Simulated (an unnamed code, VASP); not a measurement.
SiS4: VASP beside the unnamed code

INCAR

```
SYSTEM = SiS4
PREC     = Accurate       ! precision mode
ENCUT    = 500            ! plane-wave cutoff, eV
EDIFF    = 1E-7           ! SCF threshold, eV
ISMEAR   = 0              ! smearing method
SIGMA    = 0.1            ! smearing width, eV
LREAL    = .False.        ! projectors in reciprocal space
LASPH    = .True.         ! aspherical terms in the spheres
NELM     = 120            ! most SCF steps
ALGO     = Normal         ! electronic algorithm
ISIF     = 3              ! what is computed and relaxed
LWAVE    = .False.        ! write WAVECAR
LCHARG   = .False.        ! write CHGCAR
GGA      = PE             ! functional
IBRION   = 2              ! ionic algorithm
NSW      = 90             ! ionic steps
EDIFFG   = -0.04          ! ionic threshold
GGA_COMPAT= .False.      
NELMIN   = 4
```

Contents of KPOINTS:

```
Automatic mesh
0
Gamma
  4 4 4
  0 0 0
```

File POSCAR:

```
SiS4
1.0
    4.9675722800      0.0000000000      0.0000000000
    0.0000000000      4.9675722800      0.0000000000
    0.0000000000      0.0000000000      4.9675722800
Si S
1 4
Direct
    0.5000000000      0.5000000000      0.5000000000
    0.0000000000      0.5000000000      0.5000000000
    0.5000000000      0.0000000000      0.5000000000
    0.5000000000      0.5000000000      0.0000000000
    0.0000000000      0.0000000000      0.0000000000
```

Input for the unnamed code:

```yaml
crystal:
  lattice:
    - [4.96757228, 0.0, 0.0]
    - [0.0, 4.96757228, 0.0]
    - [0.0, 0.0, 4.96757228]
  atoms:
    - { symbol: Si, position: [0.5, 0.5, 0.5] }
    - { symbol: S, position: [0.0, 0.5, 0.5] }
    - { symbol: S, position: [0.5, 0.0, 0.5] }
    - { symbol: S, position: [0.5, 0.5, 0.0] }
    - { symbol: S, position: [0.0, 0.0, 0.0] }
basis:
  ecutwfc: 420
kpoints:
  mp_grid: { grid: [4, 4, 4] }
hamiltonian:
  xc: pbe
scf:
  occupations: { method: gaussian, width: 0.1 }
  lower_state_search: "off"
output:
  forces: true
  stress: true
  eigenvalues: true
relax:
  adjacent_minimum: "off"
  f_tol: 0.04
  max_steps: 70
  cell: { stress_tol: 0.4 }
```

Alike in both runs: task relaxation of cell and atoms; functional PBE; k mesh 4 × 4 × 4; occupations gaussian, width 0.1 eV; no spin polarisation.

|  | VASP | unnamed code |
| --- | --- | --- |
| version | VASP 6.6.1 | unnamed code |
| potentials or method | VASP PAW PBE potentials, release 64 (Si, S) | scalar-relativistic, plane waves, PAW |
| plane-wave cutoff (eV) | 500 | 420 |
| valence electrons in the cell | 28 | 28 |

|  | VASP | unnamed code | unnamed code less VASP |
| --- | --- | --- | --- |
| gap on the k mesh at the Fermi level, each at its own relaxed structure (eV) | none | none | - |
| relaxed volume (Å³/atom) | 18.16 | 18.22 | +0.056 |
| relaxed length of the cell vector where the two differ most in proportion (Å) | 4.495 | 4.499 | +0.0046 |

A gap of «none» marks a metal or a gap that the smearing closes.

Noted on VASP's run: the volume moved by over 15 %.

How long it took:

- unnamed code: 4.4 s of wall time on 1 thread of an Intel Xeon 6975P-C (Granite Rapids), started by `dft run input.yaml --threads 1 --pin off --max-ram 2560MiB --backend cpu --events-out ev --progress --plain --runs-dir out`.

Each run was timed once on a host shared with other jobs, which can slow it. The unnamed code's time covers its whole relaxation, of 5 steps. The unnamed code was a development build. These times show the scale of the cost.
